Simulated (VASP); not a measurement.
**MoS2: single point with PBEsol+D4**

The system is MoS2, a slab with vacuum.

```
S Mo
1.0
     3.16036    0.00000    0.00000
    -1.58018    2.73695    0.00000
     0.00000    0.00000   21.32000
S Mo
2 1
Direct
  0.66667 0.33333 0.34863
  0.66667 0.33333 0.49391
  0.33333 0.66667 0.42128
```

```
Program                : VASP 6.6.1
Task                   : single point
Functional             : PBEsol
Dispersion             : D4
Potentials or basis    : VASP PAW PBE potentials, release 64 (S, Mo_sv)
Cutoff                 : 400 eV
k mesh                 : 12 × 12 × 1
Occupations            : gaussian, width 0.04 eV
Spin                   : no spin polarisation
Dipole correction      : yes
Further INCAR settings : ALGO = Normal; EDIFF = 1e-06; NBANDS = 20; NELMDL = -8
```

| Quantity | Value |
| --- | --- |
| Largest force | 0.013 eV/Å |
| Band gap on the k mesh | 1.71 eV (least direct gap 1.73 eV) |
| Dispersion energy per atom | -0.168 eV |

Forces in eV/Å, atoms in the order of the input:
```
S    0.000  0.000 -0.006
S    0.000  0.000  0.013
Mo   0.000  0.000 -0.008
```

Levels at points of the mesh, in eV from the valence-band top:
```tsv
k point	band 11	band 12	band 13	band 14	band 15	band 16
(0.00, 0.00, 0.00)	-1.52	-1.52	0.00	2.84	2.84	3.14
(0.50, 0.00, 0.00)	-1.87	-0.95	-0.65	2.33	2.85	3.95
```

Wall time 75 s on 1 thread of Intel(R) Xeon(R) Processor (Emerald Rapids) (shared host), peak memory 0.27 GiB.

Caveat: the PAW data sets were made with another functional, which shifts forces and pressure a little.
